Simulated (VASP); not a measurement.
Wanted: the native input for a VASP 6.6.1 run.

```
Task                   : electric field gradients
Functional             : LDA
Potentials or basis    : VASP PAW LDA potentials, release 64 (Si, W_sv)
Cutoff                 : 520 eV
k mesh                 : 11 × 11 × 14
Occupations            : fermi-dirac, width 0.05 eV
Spin                   : no spin polarisation
Dipole correction      : no
Further INCAR settings : ALGO = Normal; EDIFF = 1e-08; NBANDS = 18; ISYM = 0
```

The structure of Si2W lies in POSCAR:

```
Si2W
1.0
   -1.6271340025      1.6271340025      3.9918480510
    1.6271340025     -1.6271340025      3.9918480510
    1.6271340025      1.6271340025     -3.9918480510
Si W
2 1
Direct
    0.3330000000      0.3330000000      0.0000000000
    0.6670000000      0.6670000000      0.0000000000
    0.0000000000      0.0000000000      0.0000000000
```

These files were run (other wordings do the same):

INCAR

```
PREC = Accurate
ENCUT = 520
EDIFF = 1E-8
ISMEAR = -1
SIGMA = 0.05
LREAL = False
LASPH = True
NELM = 100
ALGO = Normal
ISIF = 2
LWAVE = False
LCHARG = False
LEFG = True
ISYM = 0
NBANDS = 18
```

KPOINTS

```
Automatic mesh
0
Gamma
  11 11 14
```

Potentials or basis: VASP PAW LDA potentials, release 64 (Si, W_sv).

Launch:

```sh
$ cat potpaw_LDA.64/Si/POTCAR potpaw_LDA.64/W_sv/POTCAR > POTCAR
$ mpirun -np 1 vasp_std > vasp.out
```

It gave:

```
Pressure                                : -14.2 GPa
Largest force                           : 0.389 eV/Å
Band gap on the k mesh                  : zero (bands 11 and 12 overlap by 1.19 eV)
Largest electric field gradient by atom : Si -8.6; W -119.3 V/Å²
```

Caveat: the cell stands under tension; without QUAD_EFG the Cq values of the log hold for a quadrupole moment of 1 mb, not for the nuclei; spin-orbit coupling is left out, which moves the levels of the heavy elements.

Run time: 16 min on 1 thread of Intel Xeon 8481C, with other jobs on the host, peak memory 0.67 GiB.
